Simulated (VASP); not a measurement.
Runs of VASP 6.6.1 on WS2. It takes space group P-3m1 (No. 164, trigonal). Conventional cell: a = 3.229 Å, b = 3.229 Å, c = 5.994 Å, α = 90.00°, β = 90.00°, γ = 120.00°. Within 3.3 Å of W (site symmetry -3m) lie 6 S at 2.42 Å and 6 W at 3.23 Å. S (site symmetry 3m) has 3 W at 2.42 Å and 6 S at 3.23 Å within 3.3 Å. 

| level | potentials or basis | smearing | gap on the mesh (eV) | pressure (GPa) | largest force (eV/Å) |
| --- | --- | --- | --- | --- | --- |
| PBE+D3(BJ) | VASP PAW PBE potentials, release 64 (W_sv, S) | fermi-dirac 0.02 eV | none | (a) | 0.28 |
| PBE | VASP PAW PBE potentials, release 64 (W_sv, S) | methfessel-paxton 0.05 eV | none | 3.0 | 0.26 |
| PBE | VASP PAW PBE potentials, release 64 (W_sv, S) | methfessel-paxton 0.5 eV | none | 2.9 | 0.28 |
| LDA | VASP PAW LDA potentials, release 64 (W_sv, S) | fermi-dirac 0.02 eV | none | -4.6 | 0.12 |

Alike in all rows: task single point; no spin polarisation; cell as given; k mesh 6 × 6 × 4; cutoff (eV) 500.

Task: Fill in the values left out.

Result: (a) -0.9.

Caveats: all runs use coarse meshes; spin-orbit coupling is left out, which moves the levels of the heavy elements; this functional lacks dispersion, which binds layers or chains, so the pressure and a relaxed spacing across them are unreliable (at least some runs).

A k mesh can miss the band edges, and the runs leave out spin-orbit coupling on W.

A gap of «none» marks levels without a gap at the run's occupations.

Wall times with 3 atoms in the input: LDA single point, 19 s; PBE single point (2 runs), 18 to 26 s each; PBE+D3(BJ) single point, 24 s. They ran on one MPI rank of AMD EPYC 7R43 (Zen 3). Launch command: `mpirun -np 1 vasp_std > vasp.out`. The times give a sense of scale, and aren't a controlled comparison. The hosts were shared with other jobs.
